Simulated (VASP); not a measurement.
Input of a VASP 6.6.1 run:

The input POSCAR:

```
Ti
1.0
    0.0000000000      1.9795152220      1.9795152220
    1.9795152220      0.0000000000      1.9795152220
    1.9795152220      1.9795152220      0.0000000000
Ti
1
Direct
    0.0000000000      0.0000000000      0.0000000000
```

The input INCAR.step1:

```
ALGO     = Normal         # electronic algorithm
EDIFF    = 1E-4           # SCF threshold, eV
ENCUT    = 520            # plane-wave cutoff, eV
GGA      = PE             # functional
ISMEAR   = 0              # smearing method
LASPH    = True           # aspherical terms in the spheres
LCHARG   = False          # write CHGCAR
LREAL    = False          # projectors in reciprocal space
LWAVE    = True           # write WAVECAR
NBANDS   = 12             # bands
NELM     = 80             # most SCF steps
PREC     = Accurate       # precision mode
SIGMA    = 0.1            # smearing width, eV
```

The input INCAR.step2:

```
ALGO     = Normal         # electronic algorithm
EDIFF    = 1E-6           # SCF threshold, eV
ENCUT    = 520            # plane-wave cutoff, eV
ISIF     = 2              # what is computed and relaxed
ISMEAR   = 0              # smearing method
ISTART   = 1            
LASPH    = True           # aspherical terms in the spheres
LCHARG   = False          # write CHGCAR
LMIXTAU  = True         
LREAL    = False          # projectors in reciprocal space
LWAVE    = False          # write WAVECAR
METAGGA  = R2SCAN         # meta-GGA
NBANDS   = 12             # bands
NELM     = 80             # most SCF steps
PREC     = Accurate       # precision mode
SIGMA    = 0.1            # smearing width, eV
```

KPOINTS

```
k-points
0
Gamma
  18 18 18
```

Potentials or basis: VASP PAW PBE potentials, release 64 (Ti_sv).

Launch:

```console
$ cat potpaw_PBE.64/Ti_sv/POTCAR > POTCAR
$ cp INCAR.step1 INCAR
$ mpirun -np 1 vasp_std > vasp.out
$ cp INCAR.step2 INCAR
$ mpirun -np 1 vasp_std > vasp.out
```

(1) What does it give for the band gap on the k mesh?

(2) What does it give for the pressure?

Answers

(1) zero (bands 6 and 7 overlap by 1.56 eV).

(2) 15.5 GPa.

Caveat: the cell stands under pressure; the PAW data sets were made with another functional, which shifts forces and pressure a little.

Cost: the r2SCAN single point behind this took 1.7 min on one MPI rank of Intel Xeon 6975P-C (Granite Rapids). The host was shared, so the time is rough.
